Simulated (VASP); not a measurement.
# Ni (P6_3/mmc) in VASP: single point with PBEsol

Aim: the single point of Ni with PBEsol.

Everything below comes from runs of VASP 6.6.1. Logs are shortened: lines on timing, memory, paths and dates and some standing lists are left out, and cuts for length are marked.

## (1) The cell of the first run

It takes space group P6_3/mmc (No. 194, hexagonal). The conventional cell has a = 2.448 Å, b = 2.448 Å, c = 4.073 Å, α = 90.00°, β = 90.00°, γ = 120.00°. Ni (site symmetry -6m2) has 12 Ni at 2.45 to 2.48 Å within 3.2 Å.

This isn't the form of Ni at room conditions, which is fcc.

## (2) Single point, PBEsol, collinear spin, ferromagnetic start

The input, INCAR:

```
PREC = Accurate
ENCUT = 690
EDIFF = 1E-6
ISMEAR = 0
SIGMA = 0.025
LREAL = F
LASPH = T
NELM = 200
ALGO = Normal
ISIF = 2
LWAVE = F
LCHARG = F
ISPIN = 2
MAGMOM = 1.5 1.5
LORBIT = 11
LMAXMIX = 4
GGA = PS
NBANDS = 29
GGA_COMPAT = F
```

The input, KPOINTS:

```
Automatic mesh
0
Gamma
  14 14 8
```

The input, POSCAR:

```
Ni
1.0
    2.4480230000      0.0000000000      0.0000000000
   -1.2240110000      2.1200500000      0.0000000000
    0.0000000000      0.0000000000      4.0728080000
Ni
2
Direct
    0.3333333333      0.6666666667      0.2500000000
    0.6666666667      0.3333333333      0.7500000000
```

Potentials or basis: VASP PAW PBE potentials, release 64 (Ni_sv_GW).

On the command line:

```
> cat potpaw_PBE.64/Ni_sv_GW/POTCAR > POTCAR
> mpirun -np 1 vasp_std > vasp.out
```

OUTCAR:

```text
PREC = Accurate
   ENCUT = 690
   EDIFF = 1E-6
   ISMEAR = 0
   LREAL = F
   LASPH = T
   NELM = 200
   ISIF = 2
   ISPIN = 2
   LORBIT = 11
   GGA = PS

 ion  position               nearest neighbor table
   1  0.333  0.667  0.250-   2 2.48   2 2.48   2 2.48   2 2.48   2 2.48   2 2.48
   2  0.667  0.333  0.750-   1 2.48   1 2.48   1 2.48   1 2.48   1 2.48   1 2.48

  LATTYP: Found a hexagonal cell.
 ALAT       =     2.4480230000
 C/A-ratio  =     1.6637131269

  Lattice vectors:

 A1 = (   2.4480230000,   0.0000000000,   0.0000000000)
 A2 = (  -1.2240110000,   2.1200500000,   0.0000000000)
 A3 = (   0.0000000000,   0.0000000000,   4.0728080000)

Analysis of symmetry for initial positions (statically):
=====================================================================
 Subroutine PRICEL returns:
 Original cell was already a primitive cell.

 Routine SETGRP: Setting up the symmetry group for a
 hexagonal supercell.

 Subroutine GETGRP returns: Found 24 space group operations
 (whereof 12 operations were pure point group operations)
 out of a pool of 24 trial point group operations.

The static configuration has the point symmetry D_3d.
 The point group associated with its full space group is D_6h.

Analysis of symmetry for dynamics (positions and initial velocities):
=====================================================================
 Subroutine PRICEL returns:
 Original cell was already a primitive cell.

 Routine SETGRP: Setting up the symmetry group for a
 hexagonal supercell.

 Subroutine GETGRP returns: Found 24 space group operations
 (whereof 12 operations were pure point group operations)
 out of a pool of 24 trial point group operations.

The dynamic configuration has the point symmetry D_3d.
 The point group associated with its full space group is D_6h.

Analysis of structural, dynamic, and magnetic symmetry:
=====================================================================
 Subroutine PRICEL returns:
 Original cell was already a primitive cell.

 Routine SETGRP: Setting up the symmetry group for a
 hexagonal supercell.

 Subroutine GETGRP returns: Found 24 space group operations
 (whereof 12 operations were pure point group operations)
 out of a pool of 24 trial point group operations.

The overall configuration has the point symmetry D_3d.
 The point group associated with its full space group is D_6h.

 Subroutine INISYM returns: Found 24 space group operations
 (whereof 12 operations are pure point group operations),
 and found     1 'primitive' translations

----------------------------------------------------------------------------------------

                                     Primitive cell

  volume of cell :      21.1376

  direct lattice vectors                    reciprocal lattice vectors
     2.448023000  0.000000000  0.000000000     0.408492894  0.235843398  0.000000000
    -1.224011000  2.120050000  0.000000000     0.000000000  0.471686989  0.000000000
     0.000000000  0.000000000  4.072808000     0.000000000  0.000000000  0.245530848

  length of vectors
     2.448023000  2.448022657  4.072808000     0.471686922  0.471686989  0.245530848

  position of ions in fractional coordinates (direct lattice)
     0.333333333  0.666666667  0.250000000
     0.666666667  0.333333333  0.750000000

  ion indices of the primitive-cell ions
   primitive index   ion index
                 1           1
                 2           2

----------------------------------------------------------------------------------------

 KPOINTS: Automatic mesh

Automatic generation of k-mesh.
 Grid dimensions read from file:
 generate k-points for:   14   14    8

 Generating k-lattice:

  Cartesian coordinates                     Fractional coordinates (reciprocal lattice)
     0.029178064  0.016845957  0.000000000     0.071428571  0.000000000  0.000000000
     0.000000000  0.033691928  0.000000000     0.000000000  0.071428571  0.000000000
     0.000000000  0.000000000  0.030691356     0.000000000  0.000000000  0.125000000

  Length of vectors
     0.033691923  0.033691928  0.030691356

  Shift w.r.t. Gamma in fractional coordinates (k-lattice)
     0.000000000  0.000000000  0.000000000

 Subroutine IBZKPT returns following result:
 ===========================================

 Found    120 irreducible k-points:

 Following reciprocal coordinates:
            Coordinates               Weight
  0.000000  0.000000  0.000000      1.000000
  0.071429  0.000000  0.000000      6.000000
  0.142857  0.000000  0.000000      6.000000
  0.214286  0.000000  0.000000      6.000000
  0.285714  0.000000  0.000000      6.000000
  0.357143 -0.000000  0.000000      6.000000
[... 16 lines left out ...]
  0.285714  0.285714  0.000000      6.000000
  0.357143  0.285714  0.000000      6.000000
 [... further k-points ...]
   k-points           NKPTS =    120   k-points in BZ     NKDIM =    120   number of bands    NBANDS=     29
   number of dos      NEDOS =    301   number of ions     NIONS =      2
   total plane-waves  NPLWV =  20736
   dimension x,y,z NGX =    24 NGY =   24 NGZ =   36
   dimension x,y,z NGXF=    48 NGYF=   48 NGZF=   72
   ions per type =               2
   NGX,Y,Z   is equivalent  to a cutoff of  16.30, 16.30, 14.69 a.u.
   NGXF,Y,Z  is equivalent  to a cutoff of  32.60, 32.60, 29.39 a.u.
 SYSTEM =  unknown system
   PREC   = accura    normal or accurate (medium, high low for compatibility)
   ISTART =      0    job   : 0-new  1-cont  2-samecut
   ICHARG =      2    charge: 1-file 2-atom 10-const
   ISPIN  =      2    spin polarized calculation?
   LNONCOLLINEAR =      F non collinear calculations
   LSORBIT =      F    spin-orbit coupling
   LASPH  =      T    aspherical Exc in radial PAW
   ENCUT  =  690.0 eV  50.71 Ry    7.12 a.u.   5.24  5.24  8.72*2*pi/ulx,y,z
   NELM   =    200;   NELMIN=  2; NELMDL= -5     # of ELM steps
   EDIFF  = 0.1E-05   stopping-criterion for ELM
   LREAL  =      F    real-space projection
   EDIFFG = 0.1E-04   stopping-criterion for IOM
   NSW    =      0    number of steps for IOM
   IBRION =     -1    ionic relax: 0-MD 1-quasi-New 2-CG
   NFREE  =      0    steps in history (QN), initial steepest desc. (CG)
   ISIF   =      2    stress and relaxation
   ISYM   =      2    0-nonsym 1-usesym 2-fastsym
   POTIM  = 0.5000    time-step for ionic-motion
   TEBEG  =    0.0;   TEEND  =   0.0 temperature during run
   PSTRESS=    0.0 pullay stress
   NELECT =      36.0000    total number of electrons
   NUPDOWN=      -1.0000    fix difference up-down
   EMIN   =  10.00;   EMAX   =-10.00  energy-range for DOS
   EFERMI =   0.00;   METHOD = LEGACY
   ISMEAR =     0;   SIGMA  =   0.03  broadening in eV -4-tet -1-fermi 0-gaus
   EFERMI_NEDOS =   21; number of points for ismear=-14 and -15
   IALGO  =     38    algorithm
   IMIX   =      4    mixing-type and parameters
     AMIX     =   0.40;   BMIX     =  1.00
     AMIX_MAG =   1.60;   BMIX_MAG =  1.00
  volume/ion in A,a.u.               =      10.57        71.32
  Fermi-wavevector in a.u.,A,eV,Ry     =   1.955047  3.694503 52.004296  3.822208
  Thomas-Fermi vector in A             =   2.981484
   LORBIT       =     11    0 simple, 1 ext, 2 COOP (PROOUT), +10 PAW based schemes
   GGA     = PS    functional components
   LHFCALC =     F    Hartree Fock is set to
   AEXX    =    0.0000 exact exchange contribution
   IVDW    =     0    specifies the selected vdW correction
   LEPSILON=     F    determine dielectric tensor
   LRPA    =     F    only Hartree local field effects (RPA)
 spin polarized calculation
 Gauss-broadening in eV      SIGMA  =   0.03
  energy-cutoff  :      690.00
  volume of cell :       21.14
 maximum number of plane-waves:       882
 NGX is ok and might be reduce to    24

 number of electron      36.0000009 magnetization       1.2984768

 Free energy of the ion-electron system (eV)
  ---------------------------------------------------
  ext. energy  EPLUGINS =         0.00000000
  ---------------------------------------------------
  free energy    TOTEN  =       -14.08525229 eV

  energy without entropy =      -14.08364404  energy(sigma->0) =      -14.08444816

 E-fermi :   8.0610     XC(G=0): -14.2655

 val. band max:        8.0608820522   @ k =   0.0714   0.0714   0.2500
 cond. band min:       8.0665522883   @ k =   0.0000   0.0000   0.0000
 fundamental gap:      0.0056702361
 Fermi energy:         8.0609820884

 spin component 1

 k-point     1 :       0.0000    0.0000    0.0000
  band No.  band energies     occupation
      1     -95.3790      1.00000
      2     -95.3432      1.00000
      3     -55.9649      1.00000
      4     -55.8087      1.00000
      5     -55.8087      1.00000
      6     -55.7769      1.00000
[... 21 lines left out ...]
     28      34.4511      0.00000
     29      38.1513      0.00000
[... 705 lines left out ...]
 k-point    24 :       0.3571    0.2857    0.0000
  band No.  band energies     occupation
      1     -95.3311      1.00000
      2     -95.3283      1.00000
      3     -55.9694      1.00000
      4     -55.9364      1.00000
      5     -55.9292      1.00000
      6     -55.8920      1.00000
[... 21 lines left out ...]
     28      41.1024      0.00000
     29      43.7811      0.00000

 [... further k-points ...]

 spin component 2

 k-point     1 :       0.0000    0.0000    0.0000
  band No.  band energies     occupation
      1     -94.5314      1.00000
      2     -94.4945      1.00000
      3     -55.1572      1.00000
      4     -54.9746      1.00000
      5     -54.9746      1.00000
      6     -54.9419      1.00000
[... 21 lines left out ...]
     28      34.5765      0.00000
     29      38.2917      0.00000
[... 705 lines left out ...]
 k-point    24 :       0.3571    0.2857    0.0000
  band No.  band energies     occupation
      1     -94.4821      1.00000
      2     -94.4791      1.00000
      3     -55.1412      1.00000
      4     -55.1070      1.00000
      5     -55.0995      1.00000
      6     -55.0609      1.00000
[... 21 lines left out ...]
     28      41.1424      0.00000
     29      43.8881      0.00000

 [... further k-points ...]

------------------------ aborting loop because EDIFF is reached ----------------------------------------

  FORCE on cell =-STRESS in cart. coord.  units (eV):
  Direction    XX          YY          ZZ          XY          YZ          ZX
  --------------------------------------------------------------------------------------
  -------------------------------------------------------------------------------------
  Total       -0.4087013     -0.4087013     -0.8202322     -0.0000001      0.0000000      0.0000000
  in kB      -30.9785505    -30.9785474    -62.1715728     -0.0000073      0.0000000      0.0000000
  external PRESSURE =     -41.3762236 kB  Pullay stress =       0.0000000 kB

 VOLUME and BASIS-vectors are now :
 -----------------------------------------------------------------------------
  energy-cutoff  :      690.00
  volume of cell :       21.14
      direct lattice vectors                 reciprocal lattice vectors
     2.448023000  0.000000000  0.000000000     0.408492894  0.235843398  0.000000000
    -1.224011000  2.120050000  0.000000000     0.000000000  0.471686989  0.000000000
     0.000000000  0.000000000  4.072808000     0.000000000  0.000000000  0.245530848

 POSITION                                       TOTAL-FORCE (eV/Angst)
 -----------------------------------------------------------------------------------
      0.00000      1.41337      1.01820        -0.000000      0.000000      0.000000
      1.22401      0.70668      3.05461         0.000000     -0.000000      0.000000
 -----------------------------------------------------------------------------------
    total drift:                               -0.000000      0.000000     -0.000000

  FREE ENERGIE OF THE ION-ELECTRON SYSTEM (eV)
  ---------------------------------------------------
  free  energy   TOTEN  =       -14.0852522899 eV

  energy  without entropy=      -14.0836440377  energy(sigma->0) =      -14.08444816

 total charge

# of ion       s       p       d       f       tot
--------------------------------------------------
    1        2.246   6.314   7.802   0.006  16.368
    2        2.246   6.314   7.802   0.006  16.368
--------------------------------------------------
tot          4.493  12.628  15.604   0.011  32.737

 magnetization (x)

# of ion       s       p       d       f       tot
--------------------------------------------------
    1       -0.000  -0.014   0.698  -0.000   0.684
    2       -0.000  -0.014   0.698  -0.000   0.684
--------------------------------------------------
tot         -0.000  -0.028   1.396  -0.000   1.367
```

It took 6.2 min on 1 thread of AMD EPYC 7R43 (Zen 3), shared host; peak memory 0.28 GiB.

Results:

```
Free energy                                           : -14.0853 eV
Pressure                                              : -4.1 GPa
Net moment                                            : 1.30 μB per cell
Site moments                                          : Ni +0.68 μB
Valence electrons inside the program's atomic spheres : Ni 16.37
```

Caveat: the cell stands under tension; the PAW data sets were made with another functional, which shifts forces and pressure a little.
